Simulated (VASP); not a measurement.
# SiGeO4 (Cmmm) in VASP: relaxation of cell and atoms with PBE

Aim: the relaxation of cell and atoms of SiGeO4 with PBE.

All numbers are computed with VASP 6.6.1; they aren't measurements. Logs are shortened: lines on timing, memory, paths and dates and some standing lists are left out, and cuts for length are marked.

**1. The cell of the first run**

The structure is orthorhombic, space group Cmmm (No. 65). Conventional cell: a = 6.130 Å, b = 6.204 Å, c = 2.798 Å, α = 90.00°, β = 90.00°, γ = 90.00°. Within 2.4 Å of Si (site symmetry mmm) lie 6 O at 1.81 to 1.82 Å. Within 2.5 Å of Ge (site symmetry mmm) lie 6 O at 1.87 to 1.96 Å. Within 2.6 Å of O (site symmetry 2mm) lie 1 Si at 1.82 Å and 2 Ge at 1.87 Å and 5 O at 2.48 to 2.57 Å. Within 2.4 Å of O (site symmetry m2m) lie 2 Si at 1.81 Å and 1 Ge at 1.96 Å and 1 O at 2.29 Å.

**2. Relaxation of cell and atoms, PBE**

INCAR reads:

```
ALGO     = Normal         # electronic algorithm
EDIFF    = 1E-7           # SCF threshold, eV
EDIFFG   = -0.01          # ionic threshold
ENCUT    = 600            # plane-wave cutoff, eV
GGA      = PE             # functional
GGA_COMPAT= F            
IBRION   = 2              # ionic algorithm
ISIF     = 3              # what is computed and relaxed
ISMEAR   = 0              # smearing method
LASPH    = T              # aspherical terms in the spheres
LCHARG   = F              # write CHGCAR
LREAL    = F              # projectors in reciprocal space
LWAVE    = F              # write WAVECAR
NELM     = 120            # most SCF steps
NELMIN   = 4            
NSW      = 100            # ionic steps
PREC     = Accurate       # precision mode
SIGMA    = 0.02           # smearing width, eV
```

KPOINTS reads:

```
k-points
0
Gamma
  6 6 8
```

POSCAR reads:

```
SiGeO4
1.0
    3.0647914589     -3.1020571044      0.0000000000
    3.0647914589      3.1020571044      0.0000000000
    0.0000000000      0.0000000000      2.7979957782
Si Ge O
1 1 4
Direct
    0.0000000000      0.0000000000      0.0000000000
    0.5000000000      0.5000000000      0.5000000000
    0.7027000539      0.7027000539      0.0000000000
    0.2972999461      0.2972999461      0.0000000000
    0.1845986659      0.8154013341      0.5000000000
    0.8154013341      0.1845986659      0.5000000000
```

Potentials or basis: VASP PAW PBE potentials, release 64 (Si, Ge_d, O).

Run with:

```
$ cat potpaw_PBE.64/Si/POTCAR potpaw_PBE.64/Ge_d/POTCAR potpaw_PBE.64/O/POTCAR > POTCAR
$ mpirun -np 1 vasp_std > vasp.out
```

OUTCAR:

```text
EDIFF = 1E-7
   EDIFFG = -0.01
   ENCUT = 600
   GGA = PE
   IBRION = 2
   ISIF = 3
   ISMEAR = 0
   LASPH = T
   LREAL = F
   NELM = 120
   NELMIN = 4
   NSW = 100
   PREC = Accurate

 ion  position               nearest neighbor table
   1  0.000  0.000  0.000-   5 1.81   6 1.81   5 1.81   6 1.81   3 1.82   4 1.82
   2  0.500  0.500  0.500-   3 1.87   4 1.87   3 1.87   4 1.87   5 1.96   6 1.96
   3  0.703  0.703  0.000-   1 1.82   2 1.87   2 1.87
   4  0.297  0.297  0.000-   1 1.82   2 1.87   2 1.87
   5  0.185  0.815  0.500-   1 1.81   1 1.81   2 1.96
   6  0.815  0.185  0.500-   1 1.81   1 1.81   2 1.96

  LATTYP: Found a base centered orthorhombic cell.
 ALAT       =     6.1295829178
 B/A-ratio  =     1.0121592761
 C/A-ratio  =     0.4564740890

  Lattice vectors:

 A1 = (   3.0647914589,  -3.1020571044,   0.0000000000)
 A2 = (   3.0647914589,   3.1020571044,   0.0000000000)
 A3 = (   0.0000000000,   0.0000000000,   2.7979957782)

Analysis of symmetry for initial positions (statically):
=====================================================================
 Subroutine PRICEL returns:
 Original cell was already a primitive cell.

 Routine SETGRP: Setting up the symmetry group for a
 base centered orthorhombic supercell.

 Subroutine GETGRP returns: Found  8 space group operations
 (whereof  8 operations were pure point group operations)
 out of a pool of  8 trial point group operations.

The static configuration has the point symmetry D_2h.

Analysis of symmetry for dynamics (positions and initial velocities):
=====================================================================
 Subroutine PRICEL returns:
 Original cell was already a primitive cell.

 Routine SETGRP: Setting up the symmetry group for a
 base centered orthorhombic supercell.

 Subroutine GETGRP returns: Found  8 space group operations
 (whereof  8 operations were pure point group operations)
 out of a pool of  8 trial point group operations.

The dynamic configuration has the point symmetry D_2h.

 Subroutine INISYM returns: Found  8 space group operations
 (whereof  8 operations are pure point group operations),
 and found     1 'primitive' translations

----------------------------------------------------------------------------------------

                                     Primitive cell

  volume of cell :      53.2020

  direct lattice vectors                    reciprocal lattice vectors
     3.064791459 -3.102057104  0.000000000     0.163143237 -0.161183364  0.000000000
     3.064791459  3.102057104  0.000000000     0.163143237  0.161183364  0.000000000
     0.000000000  0.000000000  2.797995778     0.000000000  0.000000000  0.357398681

  length of vectors
     4.360700055  4.360700055  2.797995778     0.229337726  0.229337726  0.357398681

  position of ions in fractional coordinates (direct lattice)
     0.000000000  0.000000000  0.000000000
     0.500000000  0.500000000  0.500000000
     0.702700054  0.702700054  0.000000000
     0.297299946  0.297299946  0.000000000
     0.184598666  0.815401334  0.500000000
     0.815401334  0.184598666  0.500000000

  ion indices of the primitive-cell ions
   primitive index   ion index
                 1           1
                 2           2
                 3           3
                 4           4
                 5           5
                 6           6

----------------------------------------------------------------------------------------

 KPOINTS: k-points

Automatic generation of k-mesh.
 Grid dimensions read from file:
 generate k-points for:    6    6    8

 Generating k-lattice:

  Cartesian coordinates                     Fractional coordinates (reciprocal lattice)
     0.027190540 -0.026863894  0.000000000     0.166666667 -0.000000000  0.000000000
     0.027190540  0.026863894  0.000000000    -0.000000000  0.166666667  0.000000000
     0.000000000  0.000000000  0.044674835     0.000000000  0.000000000  0.125000000

  Length of vectors
     0.038222954  0.038222954  0.044674835

  Shift w.r.t. Gamma in fractional coordinates (k-lattice)
     0.000000000  0.000000000  0.000000000

 Subroutine IBZKPT returns following result:
 ===========================================

 Found     65 irreducible k-points:

 Following reciprocal coordinates:
            Coordinates               Weight
  0.000000  0.000000  0.000000      1.000000
  0.166667  0.000000  0.000000      4.000000
  0.333333  0.000000  0.000000      4.000000
  0.500000  0.000000  0.000000      2.000000
  0.166667  0.166667  0.000000      2.000000
  0.333333  0.166667  0.000000      4.000000
[... 16 lines left out ...]
  0.333333  0.333333  0.125000      4.000000
  0.500000  0.333333  0.125000      8.000000
 [... further k-points ...]
   k-points           NKPTS =     65   k-points in BZ     NKDIM =     65   number of bands    NBANDS=     25
   number of dos      NEDOS =    301   number of ions     NIONS =      6
   total plane-waves  NPLWV =  31104
   dimension x,y,z NGX =    36 NGY =   36 NGZ =   24
   dimension x,y,z NGXF=    72 NGYF=   72 NGZF=   48
   ions per type =               1   1   4
   NGX,Y,Z   is equivalent  to a cutoff of  13.72, 13.72, 14.26 a.u.
   NGXF,Y,Z  is equivalent  to a cutoff of  27.45, 27.45, 28.52 a.u.
 SYSTEM =  unknown system
   PREC   = accura    normal or accurate (medium, high low for compatibility)
   ISTART =      0    job   : 0-new  1-cont  2-samecut
   ICHARG =      2    charge: 1-file 2-atom 10-const
   ISPIN  =      1    spin polarized calculation?
   LNONCOLLINEAR =      F non collinear calculations
   LSORBIT =      F    spin-orbit coupling
   LASPH  =      T    aspherical Exc in radial PAW
   ENCUT  =  600.0 eV  44.10 Ry    6.64 a.u.   8.71  8.71  5.59*2*pi/ulx,y,z
   NELM   =    120;   NELMIN=  4; NELMDL= -5     # of ELM steps
   EDIFF  = 0.1E-06   stopping-criterion for ELM
   LREAL  =      F    real-space projection
   EDIFFG = -.1E-01   stopping-criterion for IOM
   NSW    =    100    number of steps for IOM
   IBRION =      2    ionic relax: 0-MD 1-quasi-New 2-CG
   NFREE  =      1    steps in history (QN), initial steepest desc. (CG)
   ISIF   =      3    stress and relaxation
   ISYM   =      2    0-nonsym 1-usesym 2-fastsym
   POTIM  = 0.5000    time-step for ionic-motion
   TEBEG  =    0.0;   TEEND  =   0.0 temperature during run
   PSTRESS=    0.0 pullay stress
   NELECT =      42.0000    total number of electrons
   NUPDOWN=      -1.0000    fix difference up-down
   EMIN   =  10.00;   EMAX   =-10.00  energy-range for DOS
   EFERMI =   0.00;   METHOD = LEGACY
   ISMEAR =     0;   SIGMA  =   0.02  broadening in eV -4-tet -1-fermi 0-gaus
   EFERMI_NEDOS =   21; number of points for ismear=-14 and -15
   IALGO  =     38    algorithm
   IMIX   =      4    mixing-type and parameters
     AMIX     =   0.40;   BMIX     =  1.00
     AMIX_MAG =   1.60;   BMIX_MAG =  1.00
  volume/ion in A,a.u.               =       8.87        59.84
  Fermi-wavevector in a.u.,A,eV,Ry     =   1.513034  2.859220 31.147433  2.289272
  Thomas-Fermi vector in A             =   2.622879
   LORBIT       =      0    0 simple, 1 ext, 2 COOP (PROOUT), +10 PAW based schemes
   GGA     = PE    functional components
   LHFCALC =     F    Hartree Fock is set to
   AEXX    =    0.0000 exact exchange contribution
   IVDW    =     0    specifies the selected vdW correction
   LEPSILON=     F    determine dielectric tensor
   LRPA    =     F    only Hartree local field effects (RPA)
 conjugate gradient relaxation of ions
 non-spin polarized calculation
 Gauss-broadening in eV      SIGMA  =   0.02
  energy-cutoff  :      600.00
  volume of cell :       53.20
 maximum number of plane-waves:      1811
   NGX = 17   NGY = 17   NGZ = 11

--------------------------------------- Ionic step        1  -------------------------------------------

 number of electron      42.0000012 magnetization

 Free energy of the ion-electron system (eV)
  ---------------------------------------------------
  ext. energy  EPLUGINS =         0.00000000
  ---------------------------------------------------
  free energy    TOTEN  =       -42.26266154 eV

  energy without entropy =      -42.26266154  energy(sigma->0) =      -42.26266154

------------------------ aborting loop because EDIFF is reached ----------------------------------------

  FORCE on cell =-STRESS in cart. coord.  units (eV):
  Direction    XX          YY          ZZ          XY          YZ          ZX
  --------------------------------------------------------------------------------------
  -------------------------------------------------------------------------------------
  Total       -0.1319002     -0.1087786      0.0191328      0.0000000      0.0000000      0.0000000
  in kB       -3.9721752     -3.2758659      0.5761849      0.0000000      0.0000000      0.0000000
  external PRESSURE =      -2.2239521 kB  Pullay stress =       0.0000000 kB
[... 145 lines left out ...]
  energy  without entropy=      -42.2628218372  energy(sigma->0) =      -42.26282184

--------------------------------------- Ionic step        5  -------------------------------------------

 number of electron      42.0000010 magnetization

 Free energy of the ion-electron system (eV)
  ---------------------------------------------------
  ext. energy  EPLUGINS =         0.00000000
  ---------------------------------------------------
  free energy    TOTEN  =       -42.26283186 eV

  energy without entropy =      -42.26283186  energy(sigma->0) =      -42.26283186

 E-fermi :   6.6904     XC(G=0): -12.0258

 val. band max:        6.4925615842   @ k =   0.0000   0.0000   0.0000
 cond. band min:       9.2071425913   @ k =   0.0000   0.0000   0.0000
 fundamental gap:      2.7145810070
 Fermi energy:         6.6903777495

 k-point     1 :       0.0000    0.0000    0.0000
  band No.  band energies     occupation
      1     -18.1422      2.00000
      2     -17.8603      2.00000
      3     -17.8215      2.00000
      4     -17.7580      2.00000
      5     -17.7541      2.00000
      6     -14.9764      2.00000
[... 661 lines left out ...]
     24      15.6279      0.00000
     25      16.0127      0.00000

 [... further k-points ...]

------------------------ aborting loop because EDIFF is reached ----------------------------------------

  FORCE on cell =-STRESS in cart. coord.  units (eV):
  Direction    XX          YY          ZZ          XY          YZ          ZX
  --------------------------------------------------------------------------------------
  -------------------------------------------------------------------------------------
  Total        0.0065612     -0.0012085      0.0118023     -0.0000000      0.0000000      0.0000000
  in kB        0.1978796     -0.0364477      0.3559460     -0.0000000      0.0000000      0.0000000
  external PRESSURE =       0.1724593 kB  Pullay stress =       0.0000000 kB
[... 21 lines left out ...]
  FREE ENERGIE OF THE ION-ELECTRON SYSTEM (eV)
  ---------------------------------------------------
  free  energy   TOTEN  =       -42.2628318649 eV

  energy  without entropy=      -42.2628318649  energy(sigma->0) =      -42.26283186

 reached required accuracy - stopping structural energy minimisation
```

It took 5.7 min on 1 thread of Oxide Virtual Turin-like, shared host; peak memory 0.22 GiB.

Results:

```yaml
Free_energy: -42.2628 eV
Relaxed_volume: 8.85 Å³/atom
Relaxed_cell: a = 4.356 Å, b = 4.356 Å, c = 2.800 Å, α = 90.00°, β = 90.00°, γ = 90.70°
Space_group_after_relaxing_to_0.1_Å: Cmmm (No. 65)
Energy_gained_by_relaxing: 0.0 meV/atom
Ionic_steps: 5
Pressure_after_relaxing: 0.0 GPa
Band_gap_on_the_k_mesh: 2.71 eV
```

Forces on the atoms (eV/Å):
```
Si   0.000  0.000  0.000
Ge   0.000  0.000  0.000
O   -0.002  0.000  0.000
O    0.002  0.000  0.000
O    0.000  0.001  0.000
O    0.000 -0.001  0.000
```

Step by step:
| step | energy change (eV) | largest force (eV/Å) | pressure (GPa) | volume (Å³) |
| --- | --- | --- | --- | --- |
| 1 | 0.0000 | 0.0186 | -0.22 | 53.20 |
| 2 | -0.0001 | 0.0162 | 0.15 | 53.11 |
| 3 | -0.0001 | 0.0161 | 0.14 | 53.11 |
| 4 | -0.0002 | 0.0110 | -0.07 | 53.13 |
| 5 | -0.0002 | 0.0021 | 0.02 | 53.12 |

Final structure:
```
Si Ge O
1.0
     3.06126   -3.09899    0.00000
     3.06126    3.09899    0.00000
     0.00000    0.00000    2.79991
Si Ge O
1 1 4
Direct
  0.00000 0.00000 0.00000
  0.50000 0.50000 0.50000
  0.70291 0.70291 0.00000
  0.29709 0.29709 0.00000
  0.18480 0.81520 0.50000
  0.81520 0.18480 0.50000
```
